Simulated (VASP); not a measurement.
# Cu3RhS3Cl (P1) in VASP: single point with PBE

Aim: the single point of Cu3RhS3Cl with PBE.

All numbers are computed with VASP 6.6.1; they aren't measurements. Logs are shortened: lines on timing, memory, paths and dates and some standing lists are left out, and cuts for length are marked.

### 1 The cell of the first run

The typed cell holds 8 atoms: a = 5.180 Å, b = 5.229 Å, c = 5.214 Å, α = 84.19°, β = 84.31°, γ = 84.30°.

### 2 Single point, PBE

POSCAR reads:

```
Cu3RhS3Cl
1.0
    3.4742360000      2.0070640000      3.2763280000
   -3.5109380000      2.0216180000      3.3063660000
   -0.0057470000     -4.0391110000      3.2977380000
Rh Cl Cu S
1 1 3 3
Direct
    0.2546820000      0.2650860000      0.2459650000
    0.5861610000      0.5811370000      0.5618760000
    0.7595790000      0.1912310000      0.7790920000
    0.7563100000      0.7628720000      0.2005460000
    0.1992090000      0.7518220000      0.7463850000
    0.9671390000      0.4561090000      0.9695750000
    0.9714980000      0.9766040000      0.4852340000
    0.4602610000      0.9417280000      0.9747710000
```

INCAR.step1 reads:

```
ALGO = Normal ; EDIFF = 1E-6
ENCUT = 520 ; GGA = PE
ISIF = 2 ; ISMEAR = -1
LASPH = T ; LCHARG = T
LMAXMIX = 4 ; LREAL = F
LWAVE = F ; NBANDS = 46
NELM = 100 ; PREC = Accurate
SIGMA = 0.1
```

KPOINTS.step1 reads:

```
Automatic mesh
0
Gamma
  4 4 4
  0 0.5 0
```

INCAR.step2 reads:

```
ALGO = Normal ; EDIFF = 1E-6
ENCUT = 520 ; GGA = PE
ICHARG = 11 ; ISIF = 2
ISMEAR = -5 ; LASPH = T
LCHARG = F ; LMAXMIX = 4
LORBIT = 10 ; LREAL = F
LWAVE = F ; NEDOS = 1001
NELM = 100 ; PREC = Accurate
SIGMA = 0.1
```

KPOINTS.step2 reads:

```
k-points
0
Gamma
  6 6 6
```

Potentials or basis: VASP PAW PBE potentials, release 64 (Rh_pv, Cl, Cu, S).

On the command line:

```console
$ cat potpaw_PBE.64/Rh_pv/POTCAR potpaw_PBE.64/Cl/POTCAR potpaw_PBE.64/Cu/POTCAR potpaw_PBE.64/S/POTCAR > POTCAR
$ cp INCAR.step1 INCAR
$ cp KPOINTS.step1 KPOINTS
$ mpirun -np 1 vasp_std > vasp.out
$ cp INCAR.step2 INCAR
$ cp KPOINTS.step2 KPOINTS
$ mpirun -np 1 vasp_std > vasp.out
```

OUTCAR:

```text
EDIFF = 1E-6
   ENCUT = 520
   GGA = PE
   ICHARG = 11
   ISIF = 2
   ISMEAR = -5
   LASPH = T
   LORBIT = 10
   LREAL = F
   NELM = 100
   PREC = Accurate

 ion  position               nearest neighbor table
   1  0.255  0.265  0.246-   6 2.27   7 2.38   8 2.41
   2  0.586  0.581  0.562-   4 2.17   5 2.28   3 2.37
   3  0.760  0.191  0.779-   7 2.14   6 2.20   8 2.23   2 2.37
   4  0.756  0.763  0.201-   8 2.11   2 2.17   6 2.24   7 2.37
   5  0.199  0.752  0.746-   7 2.08   6 2.22   8 2.25   2 2.28
   6  0.967  0.456  0.970-   3 2.20   5 2.22   4 2.24   1 2.27
   7  0.971  0.977  0.485-   5 2.08   3 2.14   4 2.37   1 2.38
   8  0.460  0.942  0.975-   4 2.11   3 2.23   5 2.25   1 2.41

  LATTYP: Found a triclinic cell.
 ALAT       =     5.2293098114
 B/A-ratio  =     1.3388665606
 C/A-ratio  =     0.9905805873
 COS(alpha) =     0.0004047273
 COS(beta)  =     0.0993952671
 COS(gamma) =     0.6715658265

  Lattice vectors:

 A1 = (   3.5109380000,  -2.0216180000,  -3.3063660000)
 A2 = (   3.5051910000,  -6.0607290000,  -0.0086280000)
 A3 = (  -3.4742360000,  -2.0070640000,  -3.2763280000)

Analysis of symmetry for initial positions (statically):
=====================================================================
 Subroutine PRICEL returns:
 Original cell was already a primitive cell.

 Routine SETGRP: Setting up the symmetry group for a
 triclinic supercell.

 Subroutine GETGRP returns: Found  1 space group operations
 (whereof  1 operations were pure point group operations)
 out of a pool of  2 trial point group operations.

The static configuration has the point symmetry C_1 .

Analysis of symmetry for dynamics (positions and initial velocities):
=====================================================================
 Subroutine PRICEL returns:
 Original cell was already a primitive cell.

 Routine SETGRP: Setting up the symmetry group for a
 triclinic supercell.

 Subroutine GETGRP returns: Found  1 space group operations
 (whereof  1 operations were pure point group operations)
 out of a pool of  2 trial point group operations.

The dynamic configuration has the point symmetry C_1 .

 Subroutine INISYM returns: Found  1 space group operations
[... 118 lines left out ...]
   ISYM   =      2    0-nonsym 1-usesym 2-fastsym
   POTIM  = 0.5000    time-step for ionic-motion
   TEBEG  =    0.0;   TEEND  =   0.0 temperature during run
   PSTRESS=    0.0 pullay stress
   NELECT =      73.0000    total number of electrons
   NUPDOWN=      -1.0000    fix difference up-down
   EMIN   =  10.00;   EMAX   =-10.00  energy-range for DOS
   EFERMI =   0.00;   METHOD = LEGACY
   ISMEAR =    -5;   SIGMA  =   0.10  broadening in eV -4-tet -1-fermi 0-gaus
   EFERMI_NEDOS =   21; number of points for ismear=-14 and -15
   IALGO  =     38    algorithm
   IMIX   =      4    mixing-type and parameters
     AMIX     =   0.40;   BMIX     =  1.00
     AMIX_MAG =   1.60;   BMIX_MAG =  1.00
  volume/ion in A,a.u.               =      17.41       117.47
  Fermi-wavevector in a.u.,A,eV,Ry     =   1.320001  2.494440 23.706826  1.742403
  Thomas-Fermi vector in A             =   2.449859
   LORBIT       =     10    0 simple, 1 ext, 2 COOP (PROOUT), +10 PAW based schemes
   GGA     = PE    functional components
   LHFCALC =     F    Hartree Fock is set to
   AEXX    =    0.0000 exact exchange contribution
   IVDW    =     0    specifies the selected vdW correction
   LEPSILON=     F    determine dielectric tensor
   LRPA    =     F    only Hartree local field effects (RPA)
 non-spin polarized calculation
 Fermi weights with tetrahedron method with Bloechl corrections
  energy-cutoff  :      520.00
  volume of cell :      139.26
 maximum number of plane-waves:      3769
 NGX is ok and might be reduce to    40

 number of electron      72.9999992 magnetization

 Free energy of the ion-electron system (eV)
  ---------------------------------------------------
  ext. energy  EPLUGINS =         0.00000000
  ---------------------------------------------------
  free energy    TOTEN  =       -33.04063938 eV

  energy without entropy =      -33.04063938  energy(sigma->0) =      -33.04063938

 E-fermi :   5.4606     XC(G=0): -10.4454

 val. band max:        5.4709320470   @ k =   0.5000   0.0000   0.0000
 cond. band min:       5.4588682539   @ k =   0.5000   0.3333   0.3333
 fundamental gap:     -0.0120637931
 Fermi energy:         5.4606236446

 k-point     1 :       0.0000    0.0000    0.0000
  band No.  band energies     occupation
      1     -40.6547      2.00000
      2     -40.5270      2.00000
      3     -40.3252      2.00000
      4     -10.8410      2.00000
      5      -8.3975      2.00000
      6      -7.5589      2.00000
[... 1093 lines left out ...]
     42      10.8442      0.00000
     43      11.2895      0.00000

 [... further k-points ...]
[... 5 lines left out ...]
  --------------------------------------------------------------------------------------
  -------------------------------------------------------------------------------------
  Total        6.0103447      5.6738735      2.6913191     -0.8907965     -1.3696374      2.0486648
  in kB       69.1489116     65.2778166     30.9635796    -10.2485982    -15.7576549     23.5698537
  external PRESSURE =      55.1301026 kB  Pullay stress =       0.0000000 kB

 VOLUME and BASIS-vectors are now :
 -----------------------------------------------------------------------------
  energy-cutoff  :      520.00
  volume of cell :      139.26
      direct lattice vectors                 reciprocal lattice vectors
     3.474236000  2.007064000  3.276328000     0.143771563  0.083004447  0.101915444
    -3.510938000  2.021618000  3.306366000    -0.142555688  0.082406981  0.100684674
    -0.005747000 -4.039111000  3.297738000     0.000090511 -0.165088141  0.101036284

 POSITION                                       TOTAL-FORCE (eV/Angst)
 -----------------------------------------------------------------------------------
     -0.04729      0.05359      2.52202         0.633676     -0.287027     -1.729134
     -0.00710      0.08182      5.69483         0.291285     -1.070334     -1.302687
      1.96308     -1.23572      5.69015        -0.340945     -0.515130     -0.029359
     -0.05195      2.25017      5.66160         0.600451      0.609010      0.571731
     -1.95179     -1.09501      5.59985         0.544634     -0.685126      0.306941
      1.75313     -1.05303      7.87413         1.002399     -0.579184      1.129492
     -0.05637      1.96426      8.01213        -0.411412      2.746544     -0.086205
     -1.71290     -1.10962      7.83620        -2.320087     -0.218751      1.139221
 -----------------------------------------------------------------------------------
    total drift:                                0.000189     -0.001327      0.014488

  FREE ENERGIE OF THE ION-ELECTRON SYSTEM (eV)
  ---------------------------------------------------
  free  energy   TOTEN  =       -33.0406393832 eV

  energy  without entropy=      -33.0406393832  energy(sigma->0) =      -33.04063938

 total charge

# of ion       s       p       d       tot
------------------------------------------
    1        0.297   6.132   7.263  13.691
    2        1.606   3.533   0.000   5.139
    3        0.428   0.444   9.194  10.066
    4        0.425   0.457   9.206  10.088
    5        0.438   0.474   9.200  10.112
    6        1.335   2.341   0.000   3.675
    7        1.337   2.347   0.000   3.684
    8        1.338   2.335   0.000   3.673
--------------------------------------------------
tot          7.203  18.061  34.863  60.127
```

OUTCAR.step1:

```text
EDIFF = 1E-6
   ENCUT = 520
   GGA = PE
   ISIF = 2
[... 1426 lines left out ...]
     -1.95179     -1.09501      5.59985         0.555673     -0.675675      0.277048
      1.75313     -1.05303      7.87413         0.993685     -0.581272      1.154363
     -0.05637      1.96426      8.01213        -0.418364      2.759216     -0.066684
     -1.71290     -1.10962      7.83620        -2.337510     -0.253670      1.162311
 -----------------------------------------------------------------------------------
    total drift:                               -0.001479     -0.000788     -0.001864

  FREE ENERGIE OF THE ION-ELECTRON SYSTEM (eV)
  ---------------------------------------------------
  free  energy   TOTEN  =       -33.1235497162 eV

  energy  without entropy=      -32.9677981985  energy(sigma->0) =      -33.04567396
```

OSZICAR.step1:

```text
N       E                     dE             d eps       ncg     rms          rms(c)
DAV:   1     0.801705562448E+03    0.80171E+03   -0.33471E+04  3032   0.195E+03
DAV:   2     0.812106090847E+02   -0.72049E+03   -0.69167E+03  3022   0.484E+02
DAV:   3    -0.294813558937E+02   -0.11069E+03   -0.10541E+03  3690   0.198E+02
DAV:   4    -0.383192338415E+02   -0.88379E+01   -0.87230E+01  4576   0.591E+01
DAV:   5    -0.384704564568E+02   -0.15122E+00   -0.15105E+00  4608   0.958E+00    0.263E+01
DAV:   6    -0.471971109447E+02   -0.87267E+01   -0.14421E+02  3920   0.250E+02    0.255E+01
DAV:   7    -0.342418401249E+02    0.12955E+02   -0.46438E+01  3850   0.114E+02    0.124E+01
DAV:   8    -0.332007280391E+02    0.10411E+01   -0.89095E+00  4802   0.422E+01    0.699E+00
DAV:   9    -0.334473549172E+02   -0.24663E+00   -0.47039E+00  4840   0.357E+01    0.580E+00
DAV:  10    -0.331202434287E+02    0.32711E+00   -0.16683E+00  4550   0.263E+01    0.160E+00
DAV:  11    -0.331258576230E+02   -0.56142E-02   -0.10282E-01  4608   0.539E+00    0.116E+00
DAV:  12    -0.331272040778E+02   -0.13465E-02   -0.65451E-03  4608   0.178E+00    0.984E-01
DAV:  13    -0.331234566638E+02    0.37474E-02   -0.13893E-02  4810   0.313E+00    0.263E-01
DAV:  14    -0.331236104095E+02   -0.15375E-03   -0.36430E-03  4608   0.116E+00    0.120E-01
DAV:  15    -0.331235837284E+02    0.26681E-04   -0.35191E-04  4560   0.566E-01    0.940E-02
DAV:  16    -0.331235479732E+02    0.35755E-04   -0.19638E-04  4712   0.221E-01    0.621E-02
DAV:  17    -0.331235493553E+02   -0.13821E-05   -0.62601E-05  4440   0.551E-02    0.175E-02
DAV:  18    -0.331235497162E+02   -0.36094E-06   -0.38937E-06  2944   0.244E-02
   1 F= -.33123550E+02 E0= -.33045674E+02  d E =-.155752E+00
```

Wall time 7.2 min (1 thread of Intel Xeon Platinum 8559C (Emerald Rapids), shared host); peak memory 0.67 GiB.

Results:

| Item | Value |
| --- | --- |
| Valence electrons inside the program's atomic spheres | Rh 13.69; Cl 5.14; Cu 10.07, 10.09, 10.11; S 3.67, 3.68 (each value once) |

Caveat: an odd number of electrons without spin polarisation forces a metal; a magnetic or distorted state may lie lower.
